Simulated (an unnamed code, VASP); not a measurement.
## One calculation of Mg, two programs

Contents of INCAR:

```
ALGO = Fast ; EDIFF = 1E-6
ENCUT = 520 ; GGA = RP
ISIF = 2 ; ISMEAR = -1
LASPH = T ; LCHARG = F
LREAL = F ; LWAVE = F
NBANDS = 12 ; NELM = 100
PREC = Accurate ; SIGMA = 0.05
```

KPOINTS

```
k-points
0
Gamma
  6 6 2
```

The input POSCAR:

```
Mg
1.0
    3.1768261656      0.0000000000      0.0000000000
   -1.5884130828      2.7512121628      0.0000000000
    0.0000000000      0.0000000000     10.3188620100
Mg
4
Direct
    0.6666666667      0.3333333333      0.7500000000
    0.0000000000      0.0000000000      0.5000000000
    0.3333333333      0.6666666667      0.2500000000
    0.0000000000      0.0000000000      0.0000000000
```

The input input.yaml:

```yaml
crystal:
  lattice:
    - [3.1768261656, 0.0, 0.0]
    - [-1.5884130828, 2.7512121628, 0.0]
    - [0.0, 0.0, 10.31886201]
  atoms:
    - { symbol: Mg, position: [0.6666666667, 0.3333333333, 0.75] }
    - { symbol: Mg, position: [0.0, 0.0, 0.5] }
    - { symbol: Mg, position: [0.3333333333, 0.6666666667, 0.25] }
    - { symbol: Mg, position: [0.0, 0.0, 0.0] }
hamiltonian:
  xc: rpbe
  pseudopotentials: { kind: paw }
kpoints:
  mp_grid: { grid: [6, 6, 2] }
scf:
  occupations: { method: fermi_dirac, width: 0.05 }
  n_extra_bands: 10
output:
  forces: true
  stress: true
  eigenvalues: true
  dos: { projected: true, de: 0.05, nscf_kmesh: { grid: [9, 9, 3] } }
  write_density: true
  write_potential: true
  elf: true
  volumetric_format: npy
```

Alike in both runs: functional RPBE; k mesh 6 × 6 × 2; occupations fermi-dirac, width 0.05 eV; no spin polarisation.

|  | VASP | unnamed code |
| --- | --- | --- |
| version | VASP 6.6.1 | unnamed code |
| potentials or method | VASP PAW PBE potentials, release 64 (Mg) | unnamed-code PAW |
| plane-wave cutoff (eV) | 520 | 420 |
| valence electrons in the cell | 8 | 40 |
| task | single point | projected density of states |

```tsv
	VASP	unnamed code	unnamed code less VASP
gap on the k mesh at the Fermi level (eV)	none	none	-
pressure (GPa)	1.8	2.0	+0.21
traceless stress, the component that is largest in VASP (GPa)	0.67	0.67	+0.003
```

VASP's potentials were made for PBE, not for RPBE. A gap of «none» marks a metal or a gap that the smearing closes. VASP's potentials hold 8 valence electrons a cell and the unnamed code's 40, so a difference there can come from the potentials and not from the codes.

The k mesh is coarse, so the values compare programs but aren't converged.

How long it took:

- unnamed code: 2.5 s of wall time on 2 threads of an AMD EPYC 7R43 (Zen 3), started by `dft run input.yaml --threads 2 --pin off --max-ram 5632MiB --backend cpu --events-out ev --progress --plain --runs-dir out`.

Each time is that of a single run on a host shared with other jobs, which can slow it. A run may also have computed things that aren't shown. The unnamed code was a development build. These times show the scale of the cost.
